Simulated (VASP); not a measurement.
# W23S48 (a cell with a defect) in VASP: further runs

Runs on W23S48 (a cell with a defect). Level: PBE. Tasks: single point.

All numbers are computed with VASP 6.6.1; they aren't measurements. Logs are shortened: lines on timing, memory, paths and dates and some standing lists are left out, and cuts for length are marked.

## (1) The cell of the first run

The cell holds a defect, 71 atoms: a = 12.276 Å, b = 12.276 Å, c = 13.461 Å, α = 100.03°, β = 108.53°, γ = 117.43°.

## (2) Single point, PBE, collinear spin (atoms taken out, then relaxed in part)

INCAR

```
PREC = Accurate
ENCUT = 520
EDIFF = 1E-7
ISMEAR = 0
SIGMA = 0.01
LREAL = Auto
LASPH = True
NELM = 150
ALGO = Normal
ISIF = 2
LWAVE = False
LCHARG = False
ISPIN = 2
MAGMOM = 0 0 0 0 0 0 0 0 0 0 0 0 0 0 0 0 0 0 0 0 0 0 0 0 0 0 0 0 0 0 0 0 0 0 0 0 0 0 0.333 0 0 0.333 0 0.333 0 0 0 0 0 0 0 0 0 0 0 0 0 0 0 0 0 0 0.333 0 0 0.333 0 0.333 0 0 0
LORBIT = 11
LMAXMIX = 4
GGA = PE
NBANDS = 350
LUSENCCL = False
```

KPOINTS

```
Automatic mesh
0
Gamma
  1 1 1
```

POSCAR

```
W23S48
1.0
    6.3754948460      7.3617873312     -7.4744429926
    6.3754948460     -7.3617873312      7.4744429926
   -6.3754948460     -9.2022341639     -7.4744429926
W S
23 48
Direct
    1.0023924738      0.6683587808      0.6638434434
    0.3750429040      0.2130905459      0.8360653983
    0.2454846626      0.9114509696      0.6638434434
    0.6239861418      0.4588094609      0.8327956027
    0.1239427497      0.6232150694      0.4971578191
    0.4979269053      0.1667183410      0.6666324865
    0.9990527591      0.3325480135      0.3314504387
    0.8729748524      0.7110224944      0.8360653983
    0.3749153056      0.8749978692      0.4979944802
    0.7499141455      0.4187055811      0.6666324865
    0.2489024252      0.5823976796      0.3314504387
    0.6239199914      0.1258567616      0.4997767530
    0.1239927076      0.2904008348      0.1643935424
    0.9951016998     -0.0054149970      0.9974309061
    0.4994670220      0.8341245060      0.3325922848
    0.8729966110      0.3730791746      0.4979944802
    0.3746964734      0.5435964586      0.1668962861
    0.7484677788      0.0831252628      0.3325922848
    0.2528459030      0.2523292062      0.9974309061
    0.6240153517      0.7924651183      0.1664804700
    0.5003382908      0.5024690650      1.0001101205
    0.8732998275      0.0421998127      0.1668962861
    0.7476410555      0.7497718297      1.0001101205
    0.5187944093      0.0263764362      0.2951708455
    0.3942765712      0.7351735452      0.1282962028
    0.7686943923      0.2745260182      0.2935946590
    0.6431226576      0.9840196316      0.1282962028
    0.0187556680      0.5242507532      0.2930064212
    0.5183833063      0.6934523908      0.9618356971
    0.8941153912      0.2334364975      0.1268866177
    0.3955373305      0.4039479633      0.7954734901
    0.2690686408      0.7749002667      0.2935946590
    0.7672513702      0.9419213015      0.9629883619
    0.1434501202      0.4827712264      0.1268866177
    0.6415255268      0.6499361596      0.7954734901
    0.0202635974      0.1893200405      0.9595836379
    0.5189811470      0.3594237789      0.6284049259
    0.3936808683      0.0677515828      0.4618969294
    0.8876676129      0.8973343153      0.7964053587
    0.2710670605      0.4457369917      0.9629883619
    0.7731692375      0.6131424360      0.6304058333
    0.1490710434      0.1587377458      0.7964053587
    0.6441453466      0.3182160611      0.4618969294
    0.0189039703      0.8542939932      0.6231979635
    0.8936748471      0.5641735693      0.4591886275
    0.2672633973      0.1072365958      0.6304058333
    0.1450150582      0.8155137804      0.4591886275
    0.7291428117      0.0030585050      0.4822013167
    0.6049035918      0.7118034069      0.3155737440
    0.9789271698      0.2511997605      0.4804808107
    0.8537703371      0.9606701522      0.3155737440
    0.2292149055      0.5009010103      0.4801159158
    0.7296070510      0.6699528879      0.1495599389
    0.1045896885      0.2100758837      0.3139924647
    0.6064779062      0.3805343770      0.9829897456
    0.4792810502      0.7515536409      0.4804808107
    0.9769864784      0.9186234678      0.1493429611
    0.3539165810      0.4594027762      0.3139924647
    0.8524553686      0.6265118394      0.9829897456
    0.2277411986      0.1662413080      0.1439825067
    0.7289366248      0.3360349763      0.8149716012
    0.6037605500      0.0444358356      0.6486139615
    0.0988054089      0.8737071276      0.9842019301
    0.4807194933      0.4223564827      0.1493429611
    0.9806212636      0.5899954209      0.8148100782
    0.3604948025      0.1353965212      0.9842019301
    0.8541781259      0.2948534114      0.6486139615
    0.2290986441      0.8307734677      0.8098721118
    0.1029425800      0.5409405368      0.6451738094
    0.4748146573      0.0841888145      0.8148100782
    0.3542332726      0.7922312294      0.6451738094
```

Potentials or basis: VASP PAW PBE potentials, release 64 (W_sv, S).

Launch:

```bash
cat potpaw_PBE.64/W_sv/POTCAR potpaw_PBE.64/S/POTCAR > POTCAR
mpirun -np 1 vasp_gam > vasp.out
```

OUTCAR:

```text
PREC = Accurate
   ENCUT = 520
   EDIFF = 1E-7
   ISMEAR = 0
   LREAL = Auto
   LASPH = True
   NELM = 150
   ISIF = 2
   ISPIN = 2
   LORBIT = 11
   GGA = PE

 ion  position               nearest neighbor table
   1  0.002  0.668  0.664-  44 2.37  68 2.37  45 2.42  69 2.42  41 2.43  65 2.43   3 3.10   5 3.17
                            16 3.20  10 3.22   8 3.30
   2  0.375  0.213  0.836-  66 2.38  42 2.38  55 2.42  31 2.42  70 2.44  46 2.44  19 3.09  21 3.15
                             4 3.18   6 3.21   3 3.30
   3  0.245  0.911  0.664-  44 2.37  68 2.37  47 2.42  71 2.42  46 2.43  70 2.43   1 3.10   5 3.17
                             9 3.20   6 3.22   2 3.30
   4  0.624  0.459  0.833-  31 2.41  35 2.41  59 2.41  55 2.41  37 2.42  61 2.42   2 3.18   8 3.18
                             6 3.19  10 3.19  21 3.19  23 3.19
   5  0.124  0.623  0.497-  28 2.41  52 2.42  45 2.42  47 2.42  69 2.42  71 2.42   1 3.17   3 3.17
                             7 3.17  11 3.17  16 3.20   9 3.20
   6  0.498  0.167  0.667-  38 2.42  62 2.42  37 2.42  61 2.42  46 2.43  70 2.43   4 3.19  12 3.20
                             9 3.20  10 3.21   2 3.21   3 3.22
   7  0.999  0.333  0.331-  28 2.42  52 2.42  30 2.42  54 2.42  26 2.42  50 2.42  22 3.16   5 3.17
                            11 3.19  16 3.19  13 3.19  18 3.20
   8  0.873  0.711  0.836-  63 2.38  39 2.38  59 2.42  35 2.42  65 2.44  41 2.44  14 3.09  23 3.15
                             4 3.18  10 3.21   1 3.30
   9  0.375  0.875  0.498-  47 2.41  71 2.41  32 2.42  56 2.42  62 2.42  38 2.42  15 3.17  12 3.18
[... 66 lines left out ...]
  61  0.729  0.336  0.815-   4 2.42   6 2.42  10 2.42
  62  0.604  0.044  0.649-   9 2.42  12 2.42   6 2.42
  63  0.099  0.874  0.984-  14 2.38   8 2.38
  64  0.481  0.422  0.149-  17 2.41  21 2.42  19 2.42
  65  0.981  0.590  0.815-  10 2.43   1 2.43   8 2.44
  66  0.360  0.135  0.984-  19 2.38   2 2.38
  67  0.854  0.295  0.649-  16 2.42  12 2.42  10 2.42
  68  0.229  0.831  0.810-   1 2.37   3 2.37
  69  0.103  0.541  0.645-  16 2.41   5 2.42   1 2.42
  70  0.475  0.084  0.815-   6 2.43   3 2.43   2 2.44
  71  0.354  0.792  0.645-   9 2.41   5 2.42   3 2.42

  LATTYP: Found a base centered monoclinic cell.
 ALAT       =    20.9822030073
 B/A-ratio  =     0.6077050006
 C/A-ratio  =     0.7178347336
 COS(beta)  =    -0.6213713650

  Lattice vectors:

 A1 = (   6.3754948460,  -7.3617873312,   7.4744429926)
 A2 = (  -6.3754948460,  -7.3617873312,   7.4744429926)
 A3 = (   0.0000000000,  -1.8404468327, -14.9488859852)

Analysis of symmetry for initial positions (statically):
=====================================================================
 Subroutine PRICEL returns:
 Original cell was already a primitive cell.

 Routine SETGRP: Setting up the symmetry group for a
 base centered monoclinic supercell.

 Subroutine GETGRP returns: Found  2 space group operations
 (whereof  1 operations were pure point group operations)
 out of a pool of  4 trial point group operations.

The static configuration has the point symmetry C_1 .
 The point group associated with its full space group is C_1h.

Analysis of symmetry for dynamics (positions and initial velocities):
=====================================================================
 Subroutine PRICEL returns:
 Original cell was already a primitive cell.

 Routine SETGRP: Setting up the symmetry group for a
 base centered monoclinic supercell.

 Subroutine GETGRP returns: Found  2 space group operations
 (whereof  1 operations were pure point group operations)
 out of a pool of  4 trial point group operations.

The dynamic configuration has the point symmetry C_1 .
 The point group associated with its full space group is C_1h.

Analysis of structural, dynamic, and magnetic symmetry:
=====================================================================
 Subroutine PRICEL returns:
[... 228 lines left out ...]
   IBRION =     -1    ionic relax: 0-MD 1-quasi-New 2-CG
   NFREE  =      0    steps in history (QN), initial steepest desc. (CG)
   ISIF   =      2    stress and relaxation
   ISYM   =      2    0-nonsym 1-usesym 2-fastsym
   POTIM  = 0.5000    time-step for ionic-motion
   TEBEG  =    0.0;   TEEND  =   0.0 temperature during run
   PSTRESS=    0.0 pullay stress
   NELECT =     610.0000    total number of electrons
   NUPDOWN=      -1.0000    fix difference up-down
   EMIN   =  10.00;   EMAX   =-10.00  energy-range for DOS
   EFERMI =   0.00;   METHOD = LEGACY
   ISMEAR =     0;   SIGMA  =   0.01  broadening in eV -4-tet -1-fermi 0-gaus
   EFERMI_NEDOS =   21; number of points for ismear=-14 and -15
   IALGO  =     38    algorithm
   IMIX   =      4    mixing-type and parameters
     AMIX     =   0.40;   BMIX     =  1.00
     AMIX_MAG =   1.60;   BMIX_MAG =  1.00
  volume/ion in A,a.u.               =      22.23       150.05
  Fermi-wavevector in a.u.,A,eV,Ry     =   1.192400  2.253309 19.345002  1.421818
  Thomas-Fermi vector in A             =   2.328439
   LORBIT       =     11    0 simple, 1 ext, 2 COOP (PROOUT), +10 PAW based schemes
   GGA     = PE    functional components
   LHFCALC =     F    Hartree Fock is set to
   AEXX    =    0.0000 exact exchange contribution
   IVDW    =     0    specifies the selected vdW correction
   LEPSILON=     F    determine dielectric tensor
   LRPA    =     F    only Hartree local field effects (RPA)
 spin polarized calculation
 Gauss-broadening in eV      SIGMA  =   0.01
  energy-cutoff  :      520.00
  volume of cell :     1578.66
 maximum number of plane-waves:     21233
 NGX is ok and might be reduce to    90

 number of electron     610.0000001 magnetization       0.0008856

 number of electron     610.0000001 magnetization      -0.0003616

 Free energy of the ion-electron system (eV)
  ---------------------------------------------------
  ext. energy  EPLUGINS =         0.00000000
  ---------------------------------------------------
  free energy    TOTEN  =      -549.25564510 eV

  energy without entropy =     -549.25564510  energy(sigma->0) =     -549.25564510

 E-fermi :   4.5901     XC(G=0):  -9.3736

 val. band max:        4.4101655157   @ k =   0.0000   0.0000   0.0000
 cond. band min:       4.8204942156   @ k =   0.0000   0.0000   0.0000
 fundamental gap:      0.4103286999
 Fermi energy:         4.5901270640

 spin component 1

 k-point     1 :       0.0000    0.0000    0.0000
  band No.  band energies     occupation
      1     -70.0048      1.00000
      2     -70.0027      1.00000
      3     -69.9969      1.00000
      4     -69.9962      1.00000
      5     -69.9289      1.00000
      6     -69.9229      1.00000
[... 309 lines left out ...]
    316       6.5461      0.00000
    317       6.5872      0.00000
 Fermi energy:         4.5901270640

 spin component 2

 k-point     1 :       0.0000    0.0000    0.0000
  band No.  band energies     occupation
      1     -70.0048      1.00000
      2     -70.0027      1.00000
      3     -69.9969      1.00000
      4     -69.9962      1.00000
      5     -69.9289      1.00000
      6     -69.9229      1.00000
[... 309 lines left out ...]
    316       6.5461      0.00000
    317       6.5872      0.00000
 [bands above 317 left out]

------------------------ aborting loop because EDIFF is reached ----------------------------------------

  FORCE on cell =-STRESS in cart. coord.  units (eV):
  Direction    XX          YY          ZZ          XY          YZ          ZX
  --------------------------------------------------------------------------------------
  -------------------------------------------------------------------------------------
  Total        4.3460015      4.8003621     -0.6513698      0.0000000      0.0750970      0.0000000
  in kB        4.4107449      4.8718742     -0.6610734      0.0000000      0.0762157      0.0000000
  external PRESSURE =       2.8738485 kB  Pullay stress =       0.0000000 kB

 VOLUME and BASIS-vectors are now :
 -----------------------------------------------------------------------------
  energy-cutoff  :      520.00
  volume of cell :     1578.66
      direct lattice vectors                 reciprocal lattice vectors
     6.375494846  7.361787331 -7.474442993     0.078425285  0.000000000 -0.066894617
     6.375494846 -7.361787331  7.474442993     0.078425285 -0.060371813  0.007432735
    -6.375494846 -9.202234164 -7.474442993     0.000000000 -0.060371813 -0.059461882

 POSITION                                       TOTAL-FORCE (eV/Angst)
 -----------------------------------------------------------------------------------
      0.04404    -11.01155      0.01587         0.018405      0.003210     -0.000197
     -1.58069     -6.50141     -7.45963         0.000928     -0.009040     -0.003308
      3.14371    -11.01155      0.01587        -0.018405      0.003210     -0.000197
      1.59387     -6.44758     -7.45929         0.000000      0.012143     -0.000051
      1.59387     -8.25050      0.01580        -0.000000     -0.007726      0.000070
     -0.01267     -3.69622     -7.45831        -0.009465     -0.000910      0.000093
[... 63 lines left out ...]
     -1.63089     -4.62237     -9.00996         0.003212      0.007269      0.002949
      3.19598     -9.16149     -1.54852        -0.002029      0.004712     -0.006364
 -----------------------------------------------------------------------------------
    total drift:                               -0.000006      0.007991     -0.002622

  FREE ENERGIE OF THE ION-ELECTRON SYSTEM (eV)
  ---------------------------------------------------
  free  energy   TOTEN  =      -549.2556450957 eV

  energy  without entropy=     -549.2556450957  energy(sigma->0) =     -549.25564510

 total charge

# of ion       s       p       d       tot
------------------------------------------
    1        2.331   6.323   3.318  11.972
    2        2.331   6.327   3.310  11.969
    3        2.331   6.323   3.318  11.972
    4        2.313   6.325   3.374  12.012
    5        2.318   6.320   3.363  12.001
    6        2.317   6.315   3.350  11.982
[... 63 lines left out ...]
   70        1.360   2.349   0.000   3.709
   71        1.361   2.357   0.000   3.718
--------------------------------------------------
tot        118.665 258.394  77.036 454.095

 magnetization (x)

# of ion       s       p       d       tot
------------------------------------------
    1       -0.000  -0.000  -0.000  -0.000
    2       -0.000  -0.000   0.000   0.000
    3       -0.000  -0.000  -0.000  -0.000
    4        0.000   0.000   0.000   0.000
    5        0.000   0.000   0.000   0.000
    6        0.000   0.000   0.000   0.000
[... 63 lines left out ...]
   70        0.000   0.000   0.000   0.000
   71        0.000   0.000   0.000   0.000
--------------------------------------------------
tot          0.000   0.000   0.000   0.000
```

It took 7 min on 1 × NVIDIA H100 80GB with 1 thread of AMD EPYC 7R13 (Zen 3), shared host; peak memory 2.5 GiB.

Results:

- Free energy: -549.2556 eV
- Pressure: 0.3 GPa
- Largest force: 0.019 eV/Å
- Net moment: 0.00 μB per cell
- Valence electrons inside the program's atomic spheres: W 11.97, 12.01, 12.00, 11.98, 11.99 (each value once); S 3.72, 3.71, 3.70 (each value once)

Forces in eV/Å, atoms in the order of the input:
```
W    0.018  0.003  0.000
W    0.001 -0.009 -0.003
W   -0.018  0.003  0.000
W    0.000  0.012  0.000
W    0.000 -0.008  0.000
W   -0.009 -0.001  0.000
W    0.001 -0.002  0.000
W   -0.001 -0.009 -0.003
W    0.005 -0.007  0.001
W    0.009 -0.001  0.000
W   -0.001 -0.002  0.000
W    0.000 -0.006  0.000
W    0.000  0.006 -0.001
W   -0.005  0.008  0.003
W   -0.003 -0.005 -0.001
W   -0.005 -0.007  0.001
W   -0.010 -0.002  0.000
W    0.003 -0.005 -0.001
W    0.005  0.008  0.003
W    0.000 -0.004  0.000
W   -0.009  0.000  0.000
W    0.010 -0.002  0.000
W    0.009  0.000  0.000
S    0.000 -0.005  0.003
S   -0.002  0.000  0.004
S    0.002 -0.001  0.004
S    0.002  0.000  0.004
S    0.000 -0.002  0.005
S    0.000  0.001  0.004
S    0.002 -0.001  0.003
S   -0.001 -0.003  0.008
S   -0.002 -0.001  0.004
S    0.000 -0.001  0.005
S   -0.002 -0.001  0.003
S    0.001 -0.003  0.008
S    0.000 -0.006  0.000
S    0.000  0.004  0.001
S    0.002  0.003  0.003
S    0.000 -0.005 -0.003
S    0.000 -0.001  0.005
S   -0.003  0.008 -0.002
S    0.000 -0.005 -0.003
S   -0.002  0.003  0.003
S    0.000  0.012 -0.006
S    0.003  0.002  0.006
S    0.003  0.008 -0.002
S   -0.003  0.002  0.006
S    0.000 -0.006 -0.003
S   -0.001 -0.001 -0.003
S    0.001 -0.003 -0.005
S    0.001 -0.001 -0.003
S    0.000 -0.002 -0.005
S    0.000  0.000 -0.005
S    0.001 -0.001 -0.002
S    0.000  0.000 -0.008
S   -0.001 -0.003 -0.005
S    0.001  0.000 -0.005
S   -0.001 -0.001 -0.002
S    0.000  0.000 -0.008
S    0.000 -0.003  0.000
S    0.000  0.005 -0.002
S    0.001  0.004 -0.002
S   -0.001 -0.003  0.003
S   -0.001  0.000 -0.005
S   -0.003  0.007  0.003
S    0.001 -0.003  0.003
S   -0.001  0.004 -0.002
S    0.000  0.013  0.006
S    0.002  0.005 -0.006
S    0.003  0.007  0.003
S   -0.002  0.005 -0.006
```

Caveat: the k points lie up to 0.62 Å⁻¹ apart; the cell differs from its parent crystal (atoms taken out, then relaxed in part); spin-orbit coupling is left out, which moves the levels of the heavy elements.

[end of part 1 of 2]
